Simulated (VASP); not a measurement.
A run of VASP 6.6.1 is set up as follows.

File INCAR:

```
SYSTEM = WSe2
  ALGO = Normal
  DIPOL = 0.5 0.5 0.420
  EDIFF = 1E-6
  ENCUT = 400
  GGA = PE
  GGA_COMPAT = .False.
  IDIPOL = 3
  ISIF = 2
  ISMEAR = 0
  IVDW = 12
  LASPH = .True.
  LCHARG = .True.
  LDIPOL = .True.
  LELF = .True.
  LREAL = .False.
  LVACPOTAV = .True.
  LVHAR = .True.
  LWAVE = .False.
  NBANDS = 35
  NELM = 120
  NELMDL = -8
  PREC = Accurate
  SIGMA = 0.1
```

File KPOINTS:

```
k-points
0
Gamma
  12 12 1
  0 0 0
```

Contents of POSCAR:

```
WSe2
1.0
    3.2437854549      0.0000000000      0.0000000000
   -1.6218927274      2.8092006084      0.0000000000
    0.0000000000      0.0000000000     24.4564927163
W Se
2 4
Direct
    0.0000000000      0.0000000000      0.2551111172
   -0.3333333333      0.3333333333      0.5858309163
    0.3333333333      0.6666666667      0.3262220160
    0.6666666667      0.3333333333      0.1840002184
    0.0000000000      1.0000000000      0.6569418151
    0.3333333333      0.6666666667      0.5147200175
```

Potentials or basis: VASP PAW PBE potentials, release 64 (W_sv, Se).

Command:

```console
$ cat potpaw_PBE.64/W_sv/POTCAR potpaw_PBE.64/Se/POTCAR > POTCAR
$ mpirun -np 1 vasp_std > vasp.out
```

Problem. Estimate the band gap on the k mesh.

Solution. Zero (bands 26 and 27 overlap by 0.38 eV).

Problem. Predict the largest force.

Solution. 0.113 eV/Å.

Problem. Estimate the dispersion energy per atom.

Solution. -0.367 eV.

Forces on the atoms (eV/Å):
```
W    0.000  0.000  0.023
W    0.000  0.000 -0.023
Se   0.000  0.000  0.113
Se   0.000  0.000 -0.040
Se   0.000  0.000  0.040
Se   0.000  0.000 -0.113
```

Caveat: spin-orbit coupling is left out, which moves the levels of the heavy elements.

Timing: the PBE+D3(BJ) single point behind this (6 atoms in its input) took 3.1 min of wall time on one MPI rank of Intel Xeon (Emerald Rapids). The host was shared with other jobs, which can slow a run.
